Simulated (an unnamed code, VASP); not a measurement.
# One calculation of O, two programs

INCAR

```
PREC     = Accurate       # precision mode
ENCUT    = 520            # plane-wave cutoff, eV
EDIFF    = 1E-6           # SCF threshold, eV
ISMEAR   = 0              # smearing method
SIGMA    = 0.02           # smearing width, eV
LREAL    = False          # projectors in reciprocal space
LASPH    = True           # aspherical terms in the spheres
NELM     = 150            # most SCF steps
ALGO     = Normal         # electronic algorithm
ISIF     = 2              # what is computed and relaxed
LWAVE    = False          # write WAVECAR
LCHARG   = False          # write CHGCAR
ISPIN    = 2              # spin polarisation
MAGMOM   = 0.61 0.61      # initial moments
LORBIT   = 11             # projections on sites
GGA      = PE             # functional
IVDW     = 12             # dispersion correction
NBANDS   = 17             # bands
```

KPOINTS

```
regular mesh
0
Gamma
  10 10 8
```

The input POSCAR:

```
O
1.0
    3.0600720827     -1.7887346169      0.0122753686
    3.0600720827      1.7887346169      0.0122753686
   -2.5540226286      0.0000000000      3.7541639776
O
2
Direct
    0.0204886948      0.0204886948      0.1475889247
    0.9795113052      0.9795113052      0.8524110753
```

Input for the unnamed code:

```yaml
crystal:
  lattice:
    - [3.0600720827, -1.7887346169, 0.0122753686]
    - [3.0600720827, 1.7887346169, 0.0122753686]
    - [-2.5540226286, 0.0, 3.7541639776]
  atoms:
    - { symbol: O, position: [0.0204886948, 0.0204886948, 0.1475889247], spin: 0.61 }
    - { symbol: O, position: [0.9795113052, 0.9795113052, 0.8524110753], spin: 0.61 }
basis:
  ecutwfc: 420
kpoints:
  mp_grid: { grid: [10, 10, 8] }
hamiltonian:
  xc: pbe
  dispersion: d3bj
scf:
  occupations: { method: gaussian, width: 0.02 }
  n_extra_bands: 12
output:
  forces: false
  stress: false
  eigenvalues: true
  populations: true
  optics: { e_range: [0, 14], sigma: 0.1, nscf_kmesh: { grid: [15, 15, 12] } }
magnetization:
  spin_polarized: true
checkpoint:
  read: start.run
  write: ck
  compress: false
  write_wavefunctions: false
  write_every: 100000
```

Alike in both runs: task single point; functional PBE; dispersion D3(BJ); k mesh 10 × 10 × 8; occupations gaussian, width 0.02 eV; collinear spin.

```csv
,VASP,unnamed code
version,VASP 6.6.1,unnamed code
potentials or method,"VASP PAW PBE potentials, release 64 (O)","scalar-relativistic, plane waves, PAW"
plane-wave cutoff (eV),520,420
valence electrons in the cell,12,12
```

|  | VASP | unnamed code | unnamed code less VASP |
| --- | --- | --- | --- |
| gap on the k mesh at the Fermi level (eV) | 1.60 | 1.58 | -0.020 |
| least direct gap on the mesh (eV) | 1.78 | 1.76 | -0.020 |
| net moment per atom (μB) | 1.00 | 1.00 | 0.000 |
| size of the moment on the site where the two differ most (μB) | 0.81 | 0.56 | -0.252 |

Site moments also hang on the region over which each program counts them. The unnamed code's warnings: optics gap not shown off mesh, stability check not made.

Noted on VASP's run: the standard files for N, O and F lose accuracy on very short bonds.

Time and hardware:

|  | unnamed code | VASP |
| --- | --- | --- |
| wall time | 127 s | not given |
| run on | 1 thread | 1 core |
| processor | Arm Neoverse V1 | Intel Xeon 6975P-C (Granite Rapids) |
| launch command | `dft run input.yaml --threads 1 --pin off --max-ram 2560MiB --backend cpu --events-out ev --progress --plain --runs-dir out` | `mpirun -np 1 vasp_std > vasp.out` |

Each time is that of a single run on a shared host, so it is rough. A run may also have computed things that aren't shown. The unnamed code was a development build. These times show the scale of the cost.
